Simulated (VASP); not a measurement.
A run of VASP 6.6.1:

POSCAR

```
FeAg2SnS4
1.0
   -2.8610741800      2.8610741800      5.4629569800
    2.8610741800     -2.8610741800      5.4629569800
    2.8610741800      2.8610741800     -5.4629569800
Fe Sn Ag S
1 1 2 4
Direct
    0.0000000000      0.0000000000      0.0000000000
    0.5000000000      0.5000000000      0.0000000000
    0.2500000000      0.7500000000      0.5000000000
    0.7500000000      0.2500000000      0.5000000000
    0.3770000000      0.3770000000      0.4900000000
    0.6230000000      0.1130000000      0.0000000000
    0.8870000000      0.8870000000      0.5100000000
    0.1130000000      0.6230000000      0.0000000000
```

The input INCAR.step1:

```
PREC = Accurate ; ENCUT = 520
ISMEAR = -5 ; SIGMA = 0.0663
LREAL = False ; LASPH = True
NELM = 150 ; LMAXMIX = 4
LDAU = True ; LDAUTYPE = 2
LDAUL = 2 -1 -1 -1 ; LDAUU = 4.01 0 0 0
LDAUJ = 0 0 0 0 ; NBANDS = 44
GGA = PE ; ALGO = Normal
EDIFF = 1E-4 ; LWAVE = True
LCHARG = False
```

File INCAR.step2:

```
PREC = Accurate ; ENCUT = 520
EDIFF = 1E-7 ; ISMEAR = 1
SIGMA = 0.0663 ; LREAL = False
LASPH = True ; NELM = 150
ALGO = Normal ; ISIF = 2
LWAVE = False ; LCHARG = False
LMAXMIX = 4 ; LDAU = True
LDAUTYPE = 2 ; LDAUL = 2 -1 -1 -1
LDAUU = 4.01 0 0 0 ; LDAUJ = 0 0 0 0
LDAUPRINT = 1 ; METAGGA = R2SCAN
LMIXTAU = True ; LORBIT = 10
NBANDS = 44 ; ISTART = 1
```

KPOINTS

```
Automatic mesh
0
Gamma
  5 5 5
```

Potentials or basis: VASP PAW PBE potentials, release 64 (Fe, Sn_d, Ag, S).

Launch:

```console
$ cat potpaw_PBE.64/Fe/POTCAR potpaw_PBE.64/Sn_d/POTCAR potpaw_PBE.64/Ag/POTCAR potpaw_PBE.64/S/POTCAR > POTCAR
$ cp INCAR.step1 INCAR
$ mpirun -np 1 vasp_std > vasp.out
$ cp INCAR.step2 INCAR
$ mpirun -np 1 vasp_std > vasp.out
```

Hardware: 1 thread of Intel(R) Xeon(R) Platinum 8488C (Sapphire Rapids), on a shared host.

Estimate the wall time of this run.

Run time: 15 min on 1 thread of Intel(R) Xeon(R) Platinum 8488C (Sapphire Rapids) (shared host), peak memory 0.51 GiB. Counts: k points 18.
